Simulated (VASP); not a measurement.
# Ga3Se (Pm-3m) in VASP: single point with PBEsol

Aim: the single point of Ga3Se with PBEsol.

All numbers are computed with VASP 6.6.1; they aren't measurements. Logs are shortened: lines on timing, memory, paths and dates and some standing lists are left out, and cuts for length are marked.

## Step 1: The cell of the first run

It takes space group Pm-3m (No. 221, cubic). Conventional cell: a = 4.432 Å, b = 4.432 Å, c = 4.432 Å, α = 90.00°, β = 90.00°, γ = 90.00°. Within 4.1 Å of Se (site symmetry m-3m) lie 12 Ga at 3.13 Å. Ga (site symmetry 4/mmm) has 4 Se at 3.13 Å and 8 Ga at 3.13 Å within 4.1 Å.

## Step 2: Single point, PBEsol

POSCAR reads:

```
Ga3Se
1.0
    4.4324650000      0.0000000000      0.0000000000
    0.0000000000      4.4324650000      0.0000000000
    0.0000000000      0.0000000000      4.4324650000
Se Ga
1 3
Direct
    0.0000000000      0.0000000000      0.0000000000
    0.5000000000      0.5000000000      0.0000000000
    0.5000000000      0.0000000000      0.5000000000
    0.0000000000      0.5000000000      0.5000000000
```

INCAR.step1 reads:

```
PREC     = Accurate       # precision mode
ENCUT    = 520            # plane-wave cutoff, eV
EDIFF    = 1E-6           # SCF threshold, eV
ISMEAR   = -1             # smearing method
SIGMA    = 0.05           # smearing width, eV
LREAL    = False          # projectors in reciprocal space
LASPH    = True           # aspherical terms in the spheres
NELM     = 100            # most SCF steps
ALGO     = Fast           # electronic algorithm
ISIF     = 2              # what is computed and relaxed
LWAVE    = False          # write WAVECAR
LCHARG   = True           # write CHGCAR
GGA      = PS             # functional
NBANDS   = 30             # bands
```

KPOINTS.step1 reads:

```
Automatic mesh
0
Gamma
  6 6 6
```

INCAR.step2 reads:

```
PREC     = Accurate       # precision mode
ENCUT    = 520            # plane-wave cutoff, eV
EDIFF    = 1E-6           # SCF threshold, eV
ISMEAR   = -5             # smearing method
SIGMA    = 0.05           # smearing width, eV
LREAL    = False          # projectors in reciprocal space
LASPH    = True           # aspherical terms in the spheres
NELM     = 100            # most SCF steps
ALGO     = Fast           # electronic algorithm
ISIF     = 2              # what is computed and relaxed
LWAVE    = False          # write WAVECAR
LCHARG   = False          # write CHGCAR
GGA      = PS             # functional
LORBIT   = 10             # projections on sites
NBANDS   = 30             # bands
NEDOS    = 1001           # points of the DOS
ICHARG   = 11             # starting density
```

KPOINTS.step2 reads:

```
Automatic mesh
0
Gamma
  9 9 9
```

Potentials or basis: VASP PAW PBE potentials, release 64 (Se, Ga_d).

On the command line:

```bash
$ cat potpaw_PBE.64/Se/POTCAR potpaw_PBE.64/Ga_d/POTCAR > POTCAR
$ cp INCAR.step1 INCAR
$ cp KPOINTS.step1 KPOINTS
$ mpirun -np 1 vasp_std > vasp.out
$ cp INCAR.step2 INCAR
$ cp KPOINTS.step2 KPOINTS
$ mpirun -np 1 vasp_std > vasp.out
```

OUTCAR:

```text
PREC = Accurate
   ENCUT = 520
   EDIFF = 1E-6
   ISMEAR = -5
   LREAL = False
   LASPH = True
   NELM = 100
   ISIF = 2
   GGA = PS
   LORBIT = 10
   ICHARG = 11

 ion  position               nearest neighbor table
   1  0.000  0.000  0.000-
   2  0.500  0.500  0.000-
   3  0.500  0.000  0.500-
   4  0.000  0.500  0.500-

  LATTYP: Found a simple cubic cell.
 ALAT       =     4.4324650000

  Lattice vectors:

 A1 = (   4.4324650000,   0.0000000000,   0.0000000000)
 A2 = (   0.0000000000,   4.4324650000,   0.0000000000)
 A3 = (   0.0000000000,   0.0000000000,   4.4324650000)

Analysis of symmetry for initial positions (statically):
=====================================================================
 Subroutine PRICEL returns:
 Original cell was already a primitive cell.

 Routine SETGRP: Setting up the symmetry group for a
 simple cubic supercell.

 Subroutine GETGRP returns: Found 48 space group operations
 (whereof 48 operations were pure point group operations)
 out of a pool of 48 trial point group operations.

The static configuration has the point symmetry O_h .

Analysis of symmetry for dynamics (positions and initial velocities):
=====================================================================
 Subroutine PRICEL returns:
 Original cell was already a primitive cell.

 Routine SETGRP: Setting up the symmetry group for a
 simple cubic supercell.

 Subroutine GETGRP returns: Found 48 space group operations
 (whereof 48 operations were pure point group operations)
 out of a pool of 48 trial point group operations.

The dynamic configuration has the point symmetry O_h .

 Subroutine INISYM returns: Found 48 space group operations
 (whereof 48 operations are pure point group operations),
 and found     1 'primitive' translations

----------------------------------------------------------------------------------------

                                     Primitive cell

  volume of cell :      87.0835

  direct lattice vectors                    reciprocal lattice vectors
     4.432465000  0.000000000  0.000000000     0.225608098  0.000000000  0.000000000
     0.000000000  4.432465000  0.000000000     0.000000000  0.225608098  0.000000000
     0.000000000  0.000000000  4.432465000     0.000000000  0.000000000  0.225608098

  length of vectors
     4.432465000  4.432465000  4.432465000     0.225608098  0.225608098  0.225608098

  position of ions in fractional coordinates (direct lattice)
     0.000000000  0.000000000  0.000000000
     0.500000000  0.500000000  0.000000000
     0.500000000  0.000000000  0.500000000
     0.000000000  0.500000000  0.500000000

  ion indices of the primitive-cell ions
   primitive index   ion index
                 1           1
                 2           2
                 3           3
                 4           4

----------------------------------------------------------------------------------------

 KPOINTS: Automatic mesh

Automatic generation of k-mesh.
 Grid dimensions read from file:
 generate k-points for:    9    9    9

 Generating k-lattice:

  Cartesian coordinates                     Fractional coordinates (reciprocal lattice)
     0.025067566  0.000000000  0.000000000     0.111111111  0.000000000  0.000000000
     0.000000000  0.025067566  0.000000000     0.000000000  0.111111111  0.000000000
     0.000000000  0.000000000  0.025067566     0.000000000  0.000000000  0.111111111

  Length of vectors
     0.025067566  0.025067566  0.025067566

  Shift w.r.t. Gamma in fractional coordinates (k-lattice)
     0.000000000  0.000000000  0.000000000

 TETIRR: Found    353 inequivalent tetrahedra from     4374

 Subroutine IBZKPT returns following result:
 ===========================================

 Found     35 irreducible k-points:

 Following reciprocal coordinates:
            Coordinates               Weight
  0.000000  0.000000  0.000000      1.000000
  0.111111  0.000000  0.000000      6.000000
  0.222222  0.000000  0.000000      6.000000
  0.333333  0.000000  0.000000      6.000000
  0.444444  0.000000  0.000000      6.000000
  0.111111  0.111111  0.000000     12.000000
[... 16 lines left out ...]
  0.333333  0.333333  0.111111     24.000000
  0.444444  0.333333  0.111111     48.000000
 [... further k-points ...]
   k-points           NKPTS =     35   k-points in BZ     NKDIM =     35   number of bands    NBANDS=     30
   number of dos      NEDOS =   1001   number of ions     NIONS =      4
   total plane-waves  NPLWV =  46656
   dimension x,y,z NGX =    36 NGY =   36 NGZ =   36
   dimension x,y,z NGXF=    72 NGYF=   72 NGZF=   72
   ions per type =               1   3
   NGX,Y,Z   is equivalent  to a cutoff of  13.50, 13.50, 13.50 a.u.
   NGXF,Y,Z  is equivalent  to a cutoff of  27.00, 27.00, 27.00 a.u.
 SYSTEM =  unknown system
   PREC   = accura    normal or accurate (medium, high low for compatibility)
   ISTART =      0    job   : 0-new  1-cont  2-samecut
   ICHARG =     11    charge: 1-file 2-atom 10-const
   ISPIN  =      1    spin polarized calculation?
   LNONCOLLINEAR =      F non collinear calculations
   LSORBIT =      F    spin-orbit coupling
   LASPH  =      T    aspherical Exc in radial PAW
   ENCUT  =  520.0 eV  38.22 Ry    6.18 a.u.   8.24  8.24  8.24*2*pi/ulx,y,z
   NELM   =    100;   NELMIN=  2; NELMDL=  0     # of ELM steps
   EDIFF  = 0.1E-05   stopping-criterion for ELM
   LREAL  =      F    real-space projection
   EDIFFG = 0.1E-04   stopping-criterion for IOM
   NSW    =      0    number of steps for IOM
   IBRION =     -1    ionic relax: 0-MD 1-quasi-New 2-CG
   NFREE  =      0    steps in history (QN), initial steepest desc. (CG)
   ISIF   =      2    stress and relaxation
   ISYM   =      2    0-nonsym 1-usesym 2-fastsym
   POTIM  = 0.5000    time-step for ionic-motion
   TEBEG  =    0.0;   TEEND  =   0.0 temperature during run
   PSTRESS=    0.0 pullay stress
   NELECT =      45.0000    total number of electrons
   NUPDOWN=      -1.0000    fix difference up-down
   EMIN   =  10.00;   EMAX   =-10.00  energy-range for DOS
   EFERMI =   0.00;   METHOD = LEGACY
   ISMEAR =    -5;   SIGMA  =   0.05  broadening in eV -4-tet -1-fermi 0-gaus
   EFERMI_NEDOS =   21; number of points for ismear=-14 and -15
   IALGO  =     68    algorithm
   IMIX   =      4    mixing-type and parameters
     AMIX     =   0.40;   BMIX     =  1.00
     AMIX_MAG =   1.60;   BMIX_MAG =  1.00
  volume/ion in A,a.u.               =      21.77       146.92
  Fermi-wavevector in a.u.,A,eV,Ry     =   1.313713  2.482557 23.481488  1.725841
  Thomas-Fermi vector in A             =   2.444016
   LORBIT       =     10    0 simple, 1 ext, 2 COOP (PROOUT), +10 PAW based schemes
   GGA     = PS    functional components
   LHFCALC =     F    Hartree Fock is set to
   AEXX    =    0.0000 exact exchange contribution
   IVDW    =     0    specifies the selected vdW correction
   LEPSILON=     F    determine dielectric tensor
   LRPA    =     F    only Hartree local field effects (RPA)
 non-spin polarized calculation
 RMM-DIIS sequential band-by-band and
 Fermi weights with tetrahedron method with Bloechl corrections
  energy-cutoff  :      520.00
  volume of cell :       87.08
 maximum number of plane-waves:      2363
 NGX is ok and might be reduce to    36

 number of electron      44.9999944 magnetization

 Free energy of the ion-electron system (eV)
  ---------------------------------------------------
  ext. energy  EPLUGINS =         0.00000000
  ---------------------------------------------------
  free energy    TOTEN  =       -13.95102935 eV

  energy without entropy =      -13.95102935  energy(sigma->0) =      -13.95102935

 E-fermi :   4.5059     XC(G=0): -10.4077

 val. band max:        4.4441535936   @ k =   0.4444   0.4444   0.1111
 cond. band min:       4.2845110125   @ k =   0.4444   0.0000   0.0000
 fundamental gap:     -0.1596425811
 Fermi energy:         4.5059157749

 k-point     1 :       0.0000    0.0000    0.0000
  band No.  band energies     occupation
      1     -10.4940      2.00000
      2     -10.4701      2.00000
      3     -10.4701      2.00000
      4     -10.4701      2.00000
      5     -10.4165      2.00000
      6     -10.4165      2.00000
[... 22 lines left out ...]
     29      10.4466      0.00000
     30      11.6074      0.00000

 k-point     2 :       0.1111    0.0000    0.0000
  band No.  band energies     occupation
      1     -10.4862      2.00000
      2     -10.4687      2.00000
      3     -10.4640      2.00000
      4     -10.4640      2.00000
      5     -10.4156      2.00000
      6     -10.4120      2.00000
[... 22 lines left out ...]
     29      10.8515      0.00000
     30      11.7255      0.00000

 k-point     3 :       0.2222    0.0000    0.0000
  band No.  band energies     occupation
      1     -10.4649      2.00000
      2     -10.4647      2.00000
      3     -10.4463      2.00000
      4     -10.4463      2.00000
      5     -10.4130      2.00000
      6     -10.3997      2.00000
[... 22 lines left out ...]
     29      11.5653      0.00000
     30      11.9459      0.00000

 k-point     4 :       0.3333    0.0000    0.0000
  band No.  band energies     occupation
      1     -10.4603      2.00000
      2     -10.4360      2.00000
      3     -10.4196      2.00000
      4     -10.4196      2.00000
      5     -10.4085      2.00000
      6     -10.3824      2.00000
[... 616 lines left out ...]
     29       9.6091      0.00000
     30      10.4560      0.00000

 k-point    23 :       0.3333    0.3333    0.1111
  band No.  band energies     occupation
      1     -10.4414      2.00000
      2     -10.4207      2.00000
      3     -10.4067      2.00000
      4     -10.4054      2.00000
      5     -10.3872      2.00000
      6     -10.3779      2.00000
[... 22 lines left out ...]
     29       9.5579      0.00000
     30      10.0336      0.00000

 k-point    24 :       0.4444    0.3333    0.1111
  band No.  band energies     occupation
      1     -10.4363      2.00000
      2     -10.4146      2.00000
      3     -10.4121      2.00000
      4     -10.4027      2.00000
      5     -10.3783      2.00000
      6     -10.3645      2.00000
[... 22 lines left out ...]
     29       9.5600      0.00000
     30      10.8180      0.00000

 [... further k-points ...]

------------------------ aborting loop because EDIFF is reached ----------------------------------------

  FORCE on cell =-STRESS in cart. coord.  units (eV):
  Direction    XX          YY          ZZ          XY          YZ          ZX
  --------------------------------------------------------------------------------------
  -------------------------------------------------------------------------------------
  Total       -1.8464057     -1.8464057     -1.8464057     -0.0000000     -0.0000000      0.0000000
  in kB      -33.9704862    -33.9704862    -33.9704862     -0.0000000     -0.0000000      0.0000000
  external PRESSURE =     -33.9704862 kB  Pullay stress =       0.0000000 kB

 VOLUME and BASIS-vectors are now :
 -----------------------------------------------------------------------------
  energy-cutoff  :      520.00
  volume of cell :       87.08
      direct lattice vectors                 reciprocal lattice vectors
     4.432465000  0.000000000  0.000000000     0.225608098  0.000000000  0.000000000
     0.000000000  4.432465000  0.000000000     0.000000000  0.225608098  0.000000000
     0.000000000  0.000000000  4.432465000     0.000000000  0.000000000  0.225608098

 POSITION                                       TOTAL-FORCE (eV/Angst)
 -----------------------------------------------------------------------------------
      0.00000      0.00000      0.00000         0.000000      0.000000      0.000000
      2.21623      2.21623      0.00000         0.000000      0.000000      0.000000
      2.21623      0.00000      2.21623         0.000000      0.000000      0.000000
      0.00000      2.21623      2.21623         0.000000      0.000000      0.000000
 -----------------------------------------------------------------------------------
    total drift:                                0.000000      0.000000      0.000000

  FREE ENERGIE OF THE ION-ELECTRON SYSTEM (eV)
  ---------------------------------------------------
  free  energy   TOTEN  =       -13.9510293512 eV

  energy  without entropy=      -13.9510293512  energy(sigma->0) =      -13.95102935

 total charge

# of ion       s       p       d       tot
------------------------------------------
    1        1.505   2.184   0.027   3.716
    2        1.125   0.367   9.946  11.438
    3        1.125   0.367   9.946  11.438
    4        1.125   0.367   9.946  11.438
--------------------------------------------------
tot          4.879   3.284  29.866  38.029
```

Wall time 3.4 min (1 thread of Oxide Virtual Turin-like, shared host); peak memory 0.2 GiB.

What came out:

| Quantity | Value |
| --- | --- |
| Valence electrons inside the program's atomic spheres | Se 3.72; Ga 11.44 |

Levels at points of the mesh, in eV from the Fermi level:
```tsv
k point	band 20	band 21	band 22	band 23	band 24	band 25
(0.00, 0.00, 0.00)	-3.75	-2.87	-2.87	1.58	1.58	1.58
```

Caveat: the PAW data sets were made with another functional, which shifts forces and pressure a little.
